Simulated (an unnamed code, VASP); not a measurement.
ZnO in VASP and in the unnamed code

File INCAR:

```
SYSTEM = ZnO
PREC = Accurate ; ENCUT = 600
EDIFF = 1E-7 ; ISMEAR = 0
SIGMA = 0.02 ; LREAL = .False.
LASPH = .True. ; NELM = 80
ALGO = Normal ; ISIF = 3
LWAVE = .False. ; LCHARG = .False.
GGA = PE ; IBRION = 2
NSW = 100 ; EDIFFG = -0.01
```

The input KPOINTS:

```
regular mesh
0
Gamma
  6 6 8
  0 0 0
```

File POSCAR:

```
ZnO
1.0
    4.3379794093      0.0000000000      0.0000000000
   -2.1689897046      3.7568003695      0.0000000000
    0.0000000000      0.0000000000      3.4556933879
Zn O
1 1
Direct
    0.0000000000      0.0000000000      0.0000000000
    0.0000000000      0.0000000000      0.5000000000
```

Input for the unnamed code:

```yaml
crystal:
  lattice:
    - [4.3379794093, 0.0, 0.0]
    - [-2.1689897046, 3.7568003695, 0.0]
    - [0.0, 0.0, 3.4556933879]
  atoms:
    - { symbol: Zn, position: [0.0, 0.0, 0.0] }
    - { symbol: O, position: [0.0, 0.0, 0.5] }
basis:
  ecutwfc: 420
kpoints:
  mp_grid: { grid: [6, 6, 8] }
hamiltonian:
  xc: pbe
scf:
  occupations: { method: gaussian, width: 0.02 }
output:
  forces: true
  stress: true
  eigenvalues: true
  write_density: true
  write_potential: true
  elf: true
  volumetric_format: npy
relax:
  adjacent_minimum: "off"
  f_tol: 0.01
  max_steps: 80
  cell: { stress_tol: 0.05 }
```

Alike in both runs: task relaxation of cell and atoms; functional PBE; k mesh 6 × 6 × 8; occupations gaussian, width 0.02 eV; no spin polarisation.

|  | VASP | unnamed code |
| --- | --- | --- |
| version | VASP 6.6.1 | unnamed code |
| potentials or method | VASP PAW PBE potentials, release 64 (Zn, O), cutoff 600 eV | scalar-relativistic, plane waves, PAW |
| valence electrons in the cell | 18 | 18 |

|  | VASP | unnamed code | unnamed code less VASP |
| --- | --- | --- | --- |
| gap on the k mesh at the Fermi level, each at its own relaxed structure (eV) | 1.66 | 1.80 | +0.141 |
| relaxed volume (Å³/atom) | 34.12 | 36.46 | +2.340 |
| relaxed cell length with the largest relative difference (Å) | 4.764 | 4.934 | +0.1700 |

One of these differences is far larger than is usual between the two programs; its cause wasn't traced.

Noted on VASP's run: the volume moved by over 15 %.

How long it took:

- unnamed code: 170 s of wall time on 1 thread of an Intel Xeon at 2.5 GHz (Skylake/Cascade Lake), started by `dft run input.yaml --threads 1 --pin off --max-ram 2560MiB --backend cpu --events-out ev --progress --plain --runs-dir out`.

Each run was timed once on a host shared with other jobs, which can slow it. The unnamed code's time covers its whole relaxation, of 20 steps. The unnamed code was a development build.
